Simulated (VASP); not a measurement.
Input of a VASP 6.6.1 run:

INCAR

```
SYSTEM = BaF2
PREC = Accurate ; ENCUT = 600
EDIFF = 1E-6 ; ISMEAR = 0
SIGMA = 0.01 ; LREAL = .False.
LASPH = .True. ; NELM = 120
ALGO = Normal ; ISIF = 2
LWAVE = .False. ; LCHARG = .False.
GGA = PE ; NBANDS = 19
GGA_COMPAT = .False.
```

The input KPOINTS:

```
regular mesh
0
Gamma
  4 4 4
  0 0 0
```

File POSCAR:

```
BaF2
1.0
    0.0000000000      3.0352204963      3.0352204963
    3.0352204963      0.0000000000      3.0352204963
    3.0352204963      3.0352204963      0.0000000000
Ba F
1 2
Direct
    0.0000000000      0.0000000000      0.0000000000
    0.2500000000      0.2500000000      0.2500000000
    0.7500000000      0.7500000000      0.7500000000
```

Potentials or basis: VASP PAW PBE potentials, release 64 (Ba_sv, F).

The run is started by

```console
$ cat potpaw_PBE.64/Ba_sv/POTCAR potpaw_PBE.64/F/POTCAR > POTCAR
$ mpirun -np 1 vasp_std > vasp.out
```

Problem. What does it give for the band gap on the k mesh?

Solution. 7.04 eV (least direct gap 7.16 eV).

Problem. What does it give for the pressure?

Solution. 7.0 GPa.

Caveat: the k points lie up to 0.45 Å⁻¹ apart; the cell differs from its parent crystal (strain -2.0%); spin-orbit coupling is left out, which moves the levels of the heavy elements. A k mesh can miss the band edges.

The PBE single point behind this (3 atoms in its input) took 16 s of wall time on one MPI rank of Intel Xeon 6975P-C (Granite Rapids). The host was shared with other jobs.
